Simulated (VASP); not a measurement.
Write the native input for VASP 6.6.1 that does the following.

```yaml
Task: single point
Functional: LDA
Potentials_or_basis: VASP PAW LDA potentials, release 64 (B, P)
Cutoff: 500 eV
k_mesh: 8 × 8 × 8
Occupations: gaussian, width 0.01 eV
Spin: no spin polarisation
Dipole_correction: no
Further_INCAR_settings: ALGO = Normal; EDIFF = 1e-06; NBANDS = 11
```

The structure of BP lies in POSCAR:

```
BP
1.0
    0.0112269157      2.2509965902      2.2509965902
    2.2509965902      0.0112269157      2.2509965902
    2.2509965902      2.2509965902      0.0112269157
B P
1 1
Direct
   -0.0002237595     -0.0002237595     -0.0002237595
    0.7502237595      0.7502237595      0.7502237595
```

This cell differs from its parent crystal: equal xy, yz and zx engineering shears of +0.5 %.

These files were run (other wordings do the same):

INCAR

```
PREC     = Accurate       # precision mode
ENCUT    = 500            # plane-wave cutoff, eV
EDIFF    = 1E-6           # SCF threshold, eV
ISMEAR   = 0              # smearing method
SIGMA    = 0.01           # smearing width, eV
LREAL    = F              # projectors in reciprocal space
LASPH    = T              # aspherical terms in the spheres
NELM     = 120            # most SCF steps
ALGO     = Normal         # electronic algorithm
ISIF     = 2              # what is computed and relaxed
LWAVE    = F              # write WAVECAR
LCHARG   = F              # write CHGCAR
GGA      = CA             # functional
NBANDS   = 11             # bands
GGA_COMPAT= F
```

KPOINTS

```
regular mesh
0
Gamma
  8 8 8
```

Potentials or basis: VASP PAW LDA potentials, release 64 (B, P).

Command:

```console
$ cat potpaw_LDA.64/B/POTCAR potpaw_LDA.64/P/POTCAR > POTCAR
$ mpirun -np 1 vasp_std > vasp.out
```

Results of the run:

```
Pressure               : -0.1 GPa
Band gap on the k mesh : 1.16 eV (least direct gap 3.32 eV)
```

Caveat: the cell differs from its parent crystal (equal xy, yz and zx engineering shears of +0.5 %).

Wall time 16 s on 1 thread of Intel Xeon 8259CL, on a shared host, peak memory 0.13 GiB.
